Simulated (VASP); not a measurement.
# ZrRh2 (P2/m) in VASP: a series of runs

The runs below take ZrRh2 through single point, with PBE.

Program: VASP 6.6.1. These are calculated values, not measurements. Logs are shortened: lines on timing, memory, paths and dates and some standing lists are left out, and cuts for length are marked.

**1. The cell of the first run**

The structure is monoclinic, space group P2/m (No. 10). Conventional cell: a = 5.623 Å, b = 4.141 Å, c = 8.635 Å, α = 90.00°, β = 103.12°, γ = 90.00°. Zr (site symmetry 2/m) has 12 Rh at 2.81 to 2.91 Å and 4 Zr at 3.78 to 3.88 Å within 3.9 Å. Within 3.5 Å of Zr (site symmetry 2/m) lie 8 Rh at 2.65 to 2.81 Å and 4 Zr at 3.24 Å. Zr (site symmetry m) has 10 Rh at 2.60 to 3.03 Å and 2 Zr at 3.24 Å within 3.4 Å. Within 3.7 Å of Rh (site symmetry m) lie 5 Zr at 2.75 to 3.67 Å and 8 Rh at 2.81 to 2.90 Å. Within 3.7 Å of Rh (site symmetry m) lie 5 Zr at 2.79 to 2.89 Å and 8 Rh at 2.81 to 3.64 Å. Within 3.5 Å of Rh (site symmetry m) lie 6 Zr at 2.65 to 3.03 Å and 7 Rh at 2.90 to 3.30 Å. Within 3.7 Å of Rh (site symmetry 2/m) lie 6 Zr at 2.77 to 2.81 Å and 8 Rh at 2.84 to 3.64 Å. Rh (site symmetry 2/m) has 4 Zr at 2.60 to 2.81 Å and 8 Rh at 2.87 to 2.88 Å within 3.4 Å.

**2. Single point, PBE**

The input, INCAR:

```
SYSTEM = ZrRh2
PREC = Accurate
ENCUT = 520
EDIFF = 1E-6
ISMEAR = 0
SIGMA = 0.1
LREAL = .FALSE.
LASPH = .TRUE.
NELM = 60
ALGO = Fast
ISIF = 2
LWAVE = .FALSE.
LCHARG = .FALSE.
GGA = PE
NBANDS = 96
```

The input, KPOINTS:

```
regular mesh
0
G
  4 4 2
  0 0 0
```

The input, POSCAR:

```
ZrRh2
1.0
    5.6230195198      0.0000000000      0.0000000000
    0.0000000000      4.1409805563      0.0000000000
   -1.9594770959      0.0000000000      8.4093474698
Zr Rh
4 8
Direct
    0.0000000000      0.5000000000      0.0000000000
    0.0000000000      0.0000000000      0.5000000000
    0.4049936676      0.5000000000      0.6906258623
    0.5950063324      0.5000000000      0.3093741377
    0.6953836152      0.0000000000      0.8340874324
    0.8066302531      0.0000000000      0.1707813516
    0.8725834920      0.5000000000      0.6545143972
    0.3046163848      0.0000000000      0.1659125676
    0.1933697469      0.0000000000      0.8292186484
    0.5000000000      0.0000000000      0.5000000000
    0.5000000000      0.5000000000      0.0000000000
    0.1274165080      0.5000000000      0.3454856028
```

Potentials or basis: VASP PAW PBE potentials, release 64 (Zr_sv, Rh_pv).

Launch:

```
$ cat potpaw_PBE.64/Zr_sv/POTCAR potpaw_PBE.64/Rh_pv/POTCAR > POTCAR
$ mpirun -np 1 vasp_std > vasp.out
```

OUTCAR:

```text
SYSTEM = ZrRh2
   PREC = Accurate
   ENCUT = 520
   EDIFF = 1E-6
   ISMEAR = 0
   LREAL = .FALSE.
   LASPH = .TRUE.
   NELM = 60
   ISIF = 2
   GGA = PE

 ion  position               nearest neighbor table
   1  0.000  0.500  0.000-  11 2.81  11 2.81   5 2.86   5 2.86   8 2.86   8 2.86   6 2.89   6 2.89
                             9 2.89   9 2.89  12 2.91   7 2.91   3 3.78   4 3.78   4 3.88   3 3.88
   2  0.000  0.000  0.500-   7 2.65  12 2.65   7 2.65  12 2.65   9 2.80   6 2.80  10 2.81  10 2.81
                             4 3.24   4 3.24   3 3.24   3 3.24
   3  0.405  0.500  0.691-  11 2.60   7 2.72   5 2.75   5 2.75  10 2.77  10 2.77   9 2.79   9 2.79
                             7 2.94  12 3.03   2 3.24   2 3.24   4 3.68   1 3.78   1 3.88
   4  0.595  0.500  0.309-  11 2.60  12 2.72   8 2.75   8 2.75  10 2.77  10 2.77   6 2.79   6 2.79
                            12 2.94   7 3.03   2 3.24   2 3.24   3 3.68   1 3.78   1 3.88
   5  0.695  0.000  0.834-   3 2.75   3 2.75   9 2.81   9 2.81   6 2.83  10 2.84   1 2.86   1 2.86
                            11 2.87  11 2.87   7 2.90   7 2.90
   6  0.807  0.000  0.171-   4 2.79   4 2.79   2 2.80   8 2.81   8 2.81   5 2.83  11 2.88  11 2.88
                             1 2.89   1 2.89  12 2.93  12 2.93
   7  0.873  0.500  0.655-   2 2.65   2 2.65   3 2.72   5 2.90   5 2.90   1 2.91   9 2.93   9 2.93
                             3 2.94  10 3.03  10 3.03   4 3.03  12 3.30
   8  0.305  0.000  0.166-   4 2.75   4 2.75   6 2.81   6 2.81   9 2.83  10 2.84   1 2.86   1 2.86
                            11 2.87  11 2.87  12 2.90  12 2.90
   9  0.193  0.000  0.829-   3 2.79   3 2.79   2 2.80   5 2.81   5 2.81   8 2.83  11 2.88  11 2.88
                             1 2.89   1 2.89   7 2.93   7 2.93
  10  0.500  0.000  0.500-   3 2.77   4 2.77   3 2.77   4 2.77   2 2.81   2 2.81   8 2.84   5 2.84
                            12 3.03   7 3.03  12 3.03   7 3.03
  11  0.500  0.500  0.000-   3 2.60   4 2.60   1 2.81   1 2.81   8 2.87   5 2.87   8 2.87   5 2.87
                             6 2.88   9 2.88   9 2.88   6 2.88
  12  0.127  0.500  0.345-   2 2.65   2 2.65   4 2.72   8 2.90   8 2.90   1 2.91   6 2.93   6 2.93
                             4 2.94  10 3.03  10 3.03   3 3.03   7 3.30

  LATTYP: Found a simple monoclinic cell.
 ALAT       =     5.6230195198
 B/A-ratio  =     0.7364336086
 C/A-ratio  =     1.5355843442
 COS(beta)  =    -0.2269326186

  Lattice vectors:

 A1 = (   5.6230195198,   0.0000000000,   0.0000000000)
 A2 = (   0.0000000000,   4.1409805563,   0.0000000000)
 A3 = (  -1.9594770959,   0.0000000000,   8.4093474698)

Analysis of symmetry for initial positions (statically):
=====================================================================
 Subroutine PRICEL returns:
 Original cell was already a primitive cell.

 Routine SETGRP: Setting up the symmetry group for a
 simple monoclinic supercell.

 Subroutine GETGRP returns: Found  4 space group operations
 (whereof  4 operations were pure point group operations)
 out of a pool of  4 trial point group operations.

The static configuration has the point symmetry C_2h.

Analysis of symmetry for dynamics (positions and initial velocities):
=====================================================================
 Subroutine PRICEL returns:
 Original cell was already a primitive cell.

 Routine SETGRP: Setting up the symmetry group for a
 simple monoclinic supercell.

 Subroutine GETGRP returns: Found  4 space group operations
 (whereof  4 operations were pure point group operations)
 out of a pool of  4 trial point group operations.

The dynamic configuration has the point symmetry C_2h.

 Subroutine INISYM returns: Found  4 space group operations
 (whereof  4 operations are pure point group operations),
 and found     1 'primitive' translations

----------------------------------------------------------------------------------------

                                     Primitive cell

  volume of cell :     195.8101

  direct lattice vectors                    reciprocal lattice vectors
     5.623019520  0.000000000  0.000000000     0.177840393  0.000000000  0.041438908
     0.000000000  4.140980556  0.000000000     0.000000000  0.241488697  0.000000000
    -1.959477096  0.000000000  8.409347470     0.000000000  0.000000000  0.118915291

  length of vectors
     5.623019520  4.140980556  8.634620742     0.182604459  0.241488697  0.118915291

  position of ions in fractional coordinates (direct lattice)
     0.000000000  0.500000000  0.000000000
     0.000000000  0.000000000  0.500000000
     0.404993668  0.500000000  0.690625862
     0.595006332  0.500000000  0.309374138
     0.695383615  0.000000000  0.834087432
     0.806630253  0.000000000  0.170781352
     0.872583492  0.500000000  0.654514397
     0.304616385  0.000000000  0.165912568
     0.193369747  0.000000000  0.829218648
     0.500000000  0.000000000  0.500000000
     0.500000000  0.500000000  0.000000000
     0.127416508  0.500000000  0.345485603

  ion indices of the primitive-cell ions
   primitive index   ion index
                 1           1
                 2           2
                 3           3
                 4           4
                 5           5
                 6           6
                 7           7
                 8           8
                 9           9
                10          10
                11          11
                12          12

----------------------------------------------------------------------------------------

 KPOINTS: regular mesh

Automatic generation of k-mesh.
 Grid dimensions read from file:
 generate k-points for:    4    4    2

 Generating k-lattice:

  Cartesian coordinates                     Fractional coordinates (reciprocal lattice)
     0.044460098  0.000000000  0.010359727     0.250000000  0.000000000  0.000000000
     0.000000000  0.060372174  0.000000000     0.000000000  0.250000000  0.000000000
     0.000000000  0.000000000  0.059457645     0.000000000  0.000000000  0.500000000

  Length of vectors
     0.045651115  0.060372174  0.059457645

  Shift w.r.t. Gamma in fractional coordinates (k-lattice)
     0.000000000  0.000000000  0.000000000

 Subroutine IBZKPT returns following result:
 ===========================================

 Found     18 irreducible k-points:

 Following reciprocal coordinates:
            Coordinates               Weight
  0.000000  0.000000  0.000000      1.000000
  0.250000  0.000000  0.000000      2.000000
  0.500000  0.000000  0.000000      1.000000
  0.000000  0.250000  0.000000      2.000000
  0.250000  0.250000  0.000000      4.000000
  0.500000  0.250000  0.000000      2.000000
[... 10 lines left out ...]
  0.250000  0.500000  0.500000      2.000000
  0.500000  0.500000  0.500000      1.000000
   k-points           NKPTS =     18   k-points in BZ     NKDIM =     18   number of bands    NBANDS=     96
   number of dos      NEDOS =    301   number of ions     NIONS =     12
   total plane-waves  NPLWV =  86016
   dimension x,y,z NGX =    42 NGY =   32 NGZ =   64
   dimension x,y,z NGXF=    84 NGYF=   64 NGZF=  128
   ions per type =               4   8
   NGX,Y,Z   is equivalent  to a cutoff of  12.42, 12.85, 12.32 a.u.
   NGXF,Y,Z  is equivalent  to a cutoff of  24.83, 25.69, 24.64 a.u.
 SYSTEM =  ZrRh2
   PREC   = accura    normal or accurate (medium, high low for compatibility)
   ISTART =      0    job   : 0-new  1-cont  2-samecut
   ICHARG =      2    charge: 1-file 2-atom 10-const
   ISPIN  =      1    spin polarized calculation?
   LNONCOLLINEAR =      F non collinear calculations
   LSORBIT =      F    spin-orbit coupling
   LASPH  =      T    aspherical Exc in radial PAW
   ENCUT  =  520.0 eV  38.22 Ry    6.18 a.u.  10.46  7.70 16.05*2*pi/ulx,y,z
   NELM   =     60;   NELMIN=  2; NELMDL= -5     # of ELM steps
   EDIFF  = 0.1E-05   stopping-criterion for ELM
   LREAL  =      F    real-space projection
   EDIFFG = 0.1E-04   stopping-criterion for IOM
   NSW    =      0    number of steps for IOM
   IBRION =     -1    ionic relax: 0-MD 1-quasi-New 2-CG
   NFREE  =      0    steps in history (QN), initial steepest desc. (CG)
   ISIF   =      2    stress and relaxation
   ISYM   =      2    0-nonsym 1-usesym 2-fastsym
   POTIM  = 0.5000    time-step for ionic-motion
   TEBEG  =    0.0;   TEEND  =   0.0 temperature during run
   PSTRESS=    0.0 pullay stress
   NELECT =     168.0000    total number of electrons
   NUPDOWN=      -1.0000    fix difference up-down
   EMIN   =  10.00;   EMAX   =-10.00  energy-range for DOS
   EFERMI =   0.00;   METHOD = LEGACY
   ISMEAR =     0;   SIGMA  =   0.10  broadening in eV -4-tet -1-fermi 0-gaus
   EFERMI_NEDOS =   21; number of points for ismear=-14 and -15
   IALGO  =     68    algorithm
   IMIX   =      4    mixing-type and parameters
     AMIX     =   0.40;   BMIX     =  1.00
     AMIX_MAG =   1.60;   BMIX_MAG =  1.00
  volume/ion in A,a.u.               =      16.32       110.12
  Fermi-wavevector in a.u.,A,eV,Ry     =   1.555606  2.939669 32.924868  2.419910
  Thomas-Fermi vector in A             =   2.659523
   LORBIT       =      0    0 simple, 1 ext, 2 COOP (PROOUT), +10 PAW based schemes
   GGA     = PE    functional components
   LHFCALC =     F    Hartree Fock is set to
   AEXX    =    0.0000 exact exchange contribution
   IVDW    =     0    specifies the selected vdW correction
   LEPSILON=     F    determine dielectric tensor
   LRPA    =     F    only Hartree local field effects (RPA)
 non-spin polarized calculation
 RMM-DIIS sequential band-by-band and
 Gauss-broadening in eV      SIGMA  =   0.10
  energy-cutoff  :      520.00
  volume of cell :      195.81
 maximum number of plane-waves:      5312
 NGX is ok and might be reduce to    42
   NGX = 21   NGY = 15   NGZ = 33

 number of electron     168.0000016 magnetization

 Free energy of the ion-electron system (eV)
  ---------------------------------------------------
  ext. energy  EPLUGINS =         0.00000000
  ---------------------------------------------------
  free energy    TOTEN  =      -101.06074596 eV

  energy without entropy =     -101.00850210  energy(sigma->0) =     -101.03462403

 E-fermi :  10.6984     XC(G=0): -12.8997

 val. band max:       10.6907567729   @ k =   0.0000   0.0000   0.0000
 cond. band min:      10.7175976292   @ k =   0.5000   0.5000   0.5000
 fundamental gap:      0.0268408563
 Fermi energy:        10.6984292359

 k-point     1 :       0.0000    0.0000    0.0000
  band No.  band energies     occupation
      1     -38.1223      2.00000
      2     -38.0256      2.00000
      3     -38.0074      2.00000
      4     -37.9666      2.00000
      5     -35.5851      2.00000
      6     -35.5441      2.00000
[... 88 lines left out ...]
     95      13.6304      0.00000
     96      13.8127      0.00000

 k-point     2 :       0.2500    0.0000    0.0000
  band No.  band energies     occupation
      1     -38.1242      2.00000
      2     -38.0363      2.00000
      3     -38.0021      2.00000
      4     -37.9666      2.00000
      5     -35.5836      2.00000
      6     -35.5432      2.00000
[... 1573 lines left out ...]
     95      12.9209      0.00000
     96      12.9714      0.00000

 k-point    18 :       0.5000    0.5000    0.5000
  band No.  band energies     occupation
      1     -38.1252      2.00000
      2     -38.0173      2.00000
      3     -38.0061      2.00000
      4     -37.9953      2.00000
      5     -35.5887      2.00000
      6     -35.5359      2.00000
[... 88 lines left out ...]
     95      13.0426      0.00000
     96      13.0788      0.00000

------------------------ aborting loop because EDIFF is reached ----------------------------------------

  FORCE on cell =-STRESS in cart. coord.  units (eV):
  Direction    XX          YY          ZZ          XY          YZ          ZX
  --------------------------------------------------------------------------------------
  -------------------------------------------------------------------------------------
  Total        0.7371322     -0.7332283      0.0665036      0.0000000      0.0000000     -0.4410304
  in kB        6.0314382     -5.9994950      0.5441527      0.0000000      0.0000000     -3.6086436
  external PRESSURE =       0.1920320 kB  Pullay stress =       0.0000000 kB

 VOLUME and BASIS-vectors are now :
 -----------------------------------------------------------------------------
  energy-cutoff  :      520.00
  volume of cell :      195.81
      direct lattice vectors                 reciprocal lattice vectors
     5.623019520  0.000000000  0.000000000     0.177840393  0.000000000  0.041438908
     0.000000000  4.140980556  0.000000000     0.000000000  0.241488697  0.000000000
    -1.959477096  0.000000000  8.409347470     0.000000000  0.000000000  0.118915291

 POSITION                                       TOTAL-FORCE (eV/Angst)
 -----------------------------------------------------------------------------------
      0.00000      2.07049      0.00000         0.000000      0.000000     -0.000000
     -0.97974      0.00000      4.20467         0.000000      0.000000     -0.000000
      0.92402      2.07049      5.80771        -0.006591      0.000000      0.000970
      2.73952      2.07049      2.60163         0.006591      0.000000     -0.000970
      2.27578      0.00000      7.01413        -0.019524      0.000000      0.000868
      4.20106      0.00000      1.43616         0.016814     -0.000000      0.011188
      3.62405      2.07049      5.50404        -0.025296      0.000000      0.034834
      1.38776      0.00000      1.39522         0.019524      0.000000     -0.000868
     -0.53751      0.00000      6.97319        -0.016814      0.000000     -0.011188
      1.83177      0.00000      4.20467         0.000000      0.000000     -0.000000
      2.81151      2.07049      0.00000         0.000000      0.000000     -0.000000
      0.03949      2.07049      2.90531         0.025296      0.000000     -0.034834
 -----------------------------------------------------------------------------------
    total drift:                               -0.000000     -0.000000      0.000000

  FREE ENERGIE OF THE ION-ELECTRON SYSTEM (eV)
  ---------------------------------------------------
  free  energy   TOTEN  =      -101.0607459631 eV

  energy  without entropy=     -101.0085020980  energy(sigma->0) =     -101.03462403
```

Run time: 9.3 min. Hardware: 1 thread of Intel Xeon Platinum 8488C (Sapphire Rapids), shared host; peak memory 0.42 GiB.

What came out:

| Item | Value |
| --- | --- |
| Free energy | -101.0607 eV |
| Pressure | 0.0 GPa |
| Largest force | 0.043 eV/Å |
| Band gap on the k mesh | zero (bands 84 and 85 overlap by 1.09 eV) |

Forces on the atoms (eV/Å):
```
Zr   0.000  0.000  0.000
Zr   0.000  0.000  0.000
Zr  -0.007  0.000  0.001
Zr   0.007  0.000 -0.001
Rh  -0.020  0.000  0.001
Rh   0.017  0.000  0.011
Rh  -0.025  0.000  0.035
Rh   0.020  0.000 -0.001
Rh  -0.017  0.000 -0.011
Rh   0.000  0.000  0.000
Rh   0.000  0.000  0.000
Rh   0.025  0.000 -0.035
```

Caveat: the k points lie up to 0.38 Å⁻¹ apart, too coarse for converged energies and pressures of a metal.

(Part 1 of 2 ends here.)

The gap in the log of VASP goes by the Fermi energy; the results here count the filled bands.